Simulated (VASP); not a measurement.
# MnS (F-43m) in VASP: elastic constants with LDA

Aim: the elastic constants of MnS with LDA.

Everything below comes from runs of VASP 6.6.1. Logs are shortened: lines on timing, memory, paths and dates and some standing lists are left out, and cuts for length are marked.

## 1. The cell of the first run

It takes space group F-43m (No. 216, cubic). The conventional cell has a = 4.869 Å, b = 4.869 Å, c = 4.869 Å, α = 90.00°, β = 90.00°, γ = 90.00°. Within 2.8 Å of Mn (site symmetry -43m) lie 4 S at 2.11 Å. Within 2.8 Å of S (site symmetry -43m) lie 4 Mn at 2.11 Å.

## 2. Elastic constants, LDA

INCAR reads:

```
SYSTEM = MnS
ALGO = Normal ; EDIFF = 1E-8
ENCUT = 600 ; GGA = CA
IBRION = 6 ; ISIF = 3
ISMEAR = 0 ; LASPH = .TRUE.
LCHARG = .FALSE. ; LREAL = .FALSE.
LWAVE = .FALSE. ; NBANDS = 16
NELM = 60 ; NFREE = 2
NSW = 1 ; POTIM = 0.015
PREC = Accurate ; SIGMA = 0.2
```

KPOINTS reads:

```
k-points
0
G
  14 14 14
  0 0 0
```

POSCAR reads:

```
MnS
1.0
    0.0000000000      2.4344847600      2.4344847600
    2.4344847600      0.0000000000      2.4344847600
    2.4344847600      2.4344847600      0.0000000000
Mn S
1 1
Direct
    0.0000000000      0.0000000000      0.0000000000
    0.7500000000      0.7500000000      0.7500000000
```

Potentials or basis: VASP PAW LDA potentials, release 64 (Mn_pv, S).

Run with:

```bash
$ cat potpaw_LDA.64/Mn_pv/POTCAR potpaw_LDA.64/S/POTCAR > POTCAR
$ mpirun -np 1 vasp_std > vasp.out
```

OUTCAR:

```text
SYSTEM = MnS
   EDIFF = 1E-8
   ENCUT = 600
   GGA = CA
   IBRION = 6
   ISIF = 3
   ISMEAR = 0
   LASPH = .TRUE.
   LREAL = .FALSE.
   NELM = 60
   NFREE = 2
   NSW = 1
   POTIM = 0.015
   PREC = Accurate

 ion  position               nearest neighbor table
   1  0.000  0.000  0.000-   2 2.11   2 2.11   2 2.11   2 2.11
   2  0.750  0.750  0.750-   1 2.11   1 2.11   1 2.11   1 2.11

  LATTYP: Found a face centered cubic cell.
 ALAT       =     4.8689695200

  Lattice vectors:

 A1 = (   0.0000000000,   2.4344847600,   2.4344847600)
 A2 = (   2.4344847600,   0.0000000000,   2.4344847600)
 A3 = (   2.4344847600,   2.4344847600,   0.0000000000)

Analysis of symmetry for initial positions (statically):
=====================================================================
 Subroutine PRICEL returns:
 Original cell was already a primitive cell.

 Routine SETGRP: Setting up the symmetry group for a
 face centered cubic supercell.

 Subroutine GETGRP returns: Found 24 space group operations
 (whereof 24 operations were pure point group operations)
 out of a pool of 48 trial point group operations.

The static configuration has the point symmetry T_d .

Analysis of symmetry for dynamics (positions and initial velocities):
=====================================================================
 Subroutine PRICEL returns:
 Original cell was already a primitive cell.

 Routine SETGRP: Setting up the symmetry group for a
 face centered cubic supercell.

 Subroutine GETGRP returns: Found 24 space group operations
 (whereof 24 operations were pure point group operations)
 out of a pool of 48 trial point group operations.

The dynamic configuration has the point symmetry T_d .

 Subroutine INISYM returns: Found 24 space group operations
 (whereof 24 operations are pure point group operations),
 and found     1 'primitive' translations

----------------------------------------------------------------------------------------

                                     Primitive cell

  volume of cell :      28.8570

  direct lattice vectors                    reciprocal lattice vectors
     0.000000000  2.434484760  2.434484760    -0.205382267  0.205382267  0.205382267
     2.434484760  0.000000000  2.434484760     0.205382267 -0.205382267  0.205382267
     2.434484760  2.434484760  0.000000000     0.205382267  0.205382267 -0.205382267

  length of vectors
     3.442881365  3.442881365  3.442881365     0.355732522  0.355732522  0.355732522

  position of ions in fractional coordinates (direct lattice)
     0.000000000  0.000000000  0.000000000
     0.750000000  0.750000000  0.750000000

  ion indices of the primitive-cell ions
   primitive index   ion index
                 1           1
                 2           2

----------------------------------------------------------------------------------------

 KPOINTS: k-points

Automatic generation of k-mesh.
 Grid dimensions read from file:
 generate k-points for:   14   14   14

 Generating k-lattice:

[... 93 lines left out ...]
 non-spin polarized calculation
 Gauss-broadening in eV      SIGMA  =   0.20
  energy-cutoff  :      600.00
  volume of cell :       28.86
 maximum number of plane-waves:       982
   NGX = 13   NGY = 13   NGZ = 13

--------------------------------------- Ionic step        1  -------------------------------------------

 number of electron      19.0000005 magnetization

 Free energy of the ion-electron system (eV)
  ---------------------------------------------------
  ext. energy  EPLUGINS =         0.00000000
  ---------------------------------------------------
  free energy    TOTEN  =       -15.61450417 eV

  energy without entropy =      -15.56877100  energy(sigma->0) =      -15.59163758

------------------------ aborting loop because EDIFF is reached ----------------------------------------

  FORCE on cell =-STRESS in cart. coord.  units (eV):
  Direction    XX          YY          ZZ          XY          YZ          ZX
  --------------------------------------------------------------------------------------
  -------------------------------------------------------------------------------------
  Total        0.0433246      0.0433246      0.0433246      0.0000000      0.0000000     -0.0000000
  in kB        2.4054362      2.4054362      2.4054362      0.0000000      0.0000000     -0.0000000
  external PRESSURE =       2.4054362 kB  Pullay stress =       0.0000000 kB
[... 89 lines left out ...]
  FREE ENERGIE OF THE ION-ELECTRON SYSTEM (eV)
  ---------------------------------------------------
  free  energy   TOTEN  =       -15.6104030331 eV

  energy  without entropy=      -15.5658334679  energy(sigma->0) =      -15.58811825

[... ionic steps 4 to 14 ...]

--------------------------------------- Ionic step       15  -------------------------------------------

 number of electron      19.0000001 magnetization

------------------------ aborting loop because EDIFF is reached ----------------------------------------
[... 67 lines left out ...]
--------------------------------------- Ionic step       17  -------------------------------------------

 number of electron      19.0000006 magnetization

 Free energy of the ion-electron system (eV)
  ---------------------------------------------------
  ext. energy  EPLUGINS =         0.00000000
  ---------------------------------------------------
  free energy    TOTEN  =       -15.61269998 eV

  energy without entropy =      -15.56696574  energy(sigma->0) =      -15.58983286

 E-fermi :   7.7739     XC(G=0): -11.7890

 val. band max:        7.7737888398   @ k =   0.3571   0.5000   0.2857
 cond. band min:       7.7891315443   @ k =   0.0714  -0.2857   0.2857
 fundamental gap:      0.0153427045
 Fermi energy:         7.7738506253

 k-point     1 :       0.0000    0.0000    0.0000
  band No.  band energies     occupation
      1     -39.5287      2.00000
      2     -39.5174      2.00000
      3     -39.5067      2.00000
      4      -7.6627      2.00000
      5       2.8974      2.00000
      6       2.9261      2.00000
[... 433 lines left out ...]
      3     -39.5176      2.00000
      4      -6.9024      2.00000
      5       1.8766      2.00000
      6       3.0880      2.00000
[... 8 lines left out ...]
     15      16.8136      0.00000
     16      17.5724      0.00000

 [... further k-points ...]
[... 5 lines left out ...]
  --------------------------------------------------------------------------------------
  -------------------------------------------------------------------------------------
  Total        0.0485960      0.0504230      0.0504230      0.0000000     -0.2450230      0.0000000
  in kB        2.6981114      2.7995480      2.7995480      0.0000000    -13.6039880      0.0000000
  external PRESSURE =       2.7657358 kB  Pullay stress =       0.0000000 kB
[... 17 lines left out ...]
  FREE ENERGIE OF THE ION-ELECTRON SYSTEM (eV)
  ---------------------------------------------------
  free  energy   TOTEN  =       -15.6126999784 eV

  energy  without entropy=      -15.5669657412  energy(sigma->0) =      -15.58983286

 INTERNAL STRAIN TENSORS FROM STRAINED CELLS
 ============================================

 INTERNAL STRAIN TENSOR FOR ION    1 for displacements in x,y,z  (eV/Angst):
          X           Y           Z          XY          YZ          ZX
  --------------------------------------------------------------------------------
  x    -0.00000    -0.00000     0.00000     0.00000   -16.31665     0.00000
  y    -0.00000     0.00000     0.00000     0.00000    -0.00000   -16.31649
  z    -0.00000     0.00000     0.00000   -16.31681    -0.00000     0.00000

 INTERNAL STRAIN TENSORS FROM DISPLACED ATOMS
 ============================================

 INTERNAL STRAIN TENSOR FOR ION    1 for displacements in x,y,z  (eV/Angst):
          X           Y           Z          XY          YZ          ZX
  --------------------------------------------------------------------------------
  x     0.00000    -0.00000     0.00000     0.00000   -16.31673     0.00000
  y    -0.00000     0.00000     0.00000     0.00000     0.00000   -16.31673
  z     0.00000    -0.00000     0.00000   -16.31673     0.00000     0.00000

 INTERNAL STRAIN TENSOR FOR ION    2 for displacements in x,y,z  (eV/Angst):
          X           Y           Z          XY          YZ          ZX
  --------------------------------------------------------------------------------
  x     0.00000     0.00000    -0.00000     0.00000    16.32026     0.00000
  y     0.00000     0.00000    -0.00000     0.00000     0.00000    16.32026
  z    -0.00000     0.00000     0.00000    16.32026     0.00000     0.00000

 Eigenvectors and eigenvalues of the dynamical matrix
 ----------------------------------------------------

   1 f  =   13.912581 THz    87.415327 2PiTHz  464.073765 cm-1    57.537788 meV
             X         Y         Z           dx          dy          dz
      0.000000  0.000000  0.000000    -0.607265    0.000000    0.000000
      3.651727  3.651727  3.651727     0.794500    0.000000    0.000000
[... 21 lines left out ...]
   6 f/i=    0.003063 THz     0.019247 2PiTHz    0.102179 cm-1     0.012669 meV
             X         Y         Z           dx          dy          dz
      0.000000  0.000000  0.000000     0.000000   -0.219668   -0.763528
      3.651727  3.651727  3.651727     0.000000   -0.167900   -0.583592

--------------------------------------------------------------------------------------------------------

 ELASTIC MODULI CONTR FROM IONIC RELAXATION (kBar)
 Direction    XX          YY          ZZ          XY          YZ          ZX
 --------------------------------------------------------------------------------
 XX          -0.0000     -0.0000      0.0000      0.0000     -0.0000     -0.0000
 YY          -0.0000     -0.0000      0.0000     -0.0000     -0.0000     -0.0000
 ZZ           0.0000      0.0000     -0.0000     -0.0000      0.0000      0.0000
 XY           0.0000     -0.0000     -0.0000   -921.8810      0.0000      0.0000
 YZ          -0.0000     -0.0000      0.0000      0.0000   -921.8810      0.0000
 ZX          -0.0000     -0.0000      0.0000      0.0000      0.0000   -921.8810
 --------------------------------------------------------------------------------

 TOTAL ELASTIC MODULI (kBar)
 Direction    XX          YY          ZZ          XY          YZ          ZX
 --------------------------------------------------------------------------------
 XX        1659.9872   1620.0016   1620.0016      0.0000     -0.0000     -0.0000
 YY        1620.0016   1659.9872   1620.0016     -0.0000     -0.0000     -0.0000
 ZZ        1620.0016   1620.0016   1659.9872     -0.0000      0.0000      0.0000
 XY           0.0000     -0.0000     -0.0000    281.6351      0.0000      0.0000
 YZ          -0.0000     -0.0000      0.0000      0.0000    281.6351      0.0000
 ZX          -0.0000     -0.0000      0.0000      0.0000      0.0000    281.6351
 --------------------------------------------------------------------------------
```

Run time: 23 min. Hardware: 1 thread of Intel Xeon 6975P-C (Granite Rapids), shared host; peak memory 0.72 GiB.

Results:

* Elastic constants C11, C12, C44: 166, 162, 28 GPa
* Voigt bulk modulus: 163 GPa
* Highest phonon frequency at Γ, LO-TO splitting left out: 464 cm⁻¹

Phonon frequencies in cm⁻¹ (negative: imaginary):
| q point | frequencies |
| --- | --- |
| (0.000, 0.000, 0.000) | 0 0 0 464 464 464 |

Elastic tensor in Voigt notation (GPa, in the Cartesian axes of the cell as first typed):
```
166 162 162   0   0   0
162 166 162   0   0   0
162 162 166   0   0   0
  0   0   0  28   0   0
  0   0   0   0  28   0
  0   0   0   0   0  28
```

Clamped-ion elastic tensor (GPa):
```
166 162 162   0   0   0
162 166 162   0   0   0
162 162 166   0   0   0
  0   0   0 120   0   0
  0   0   0   0 120   0
  0   0   0   0   0 120
```

Caveat: the run has no spin polarisation.
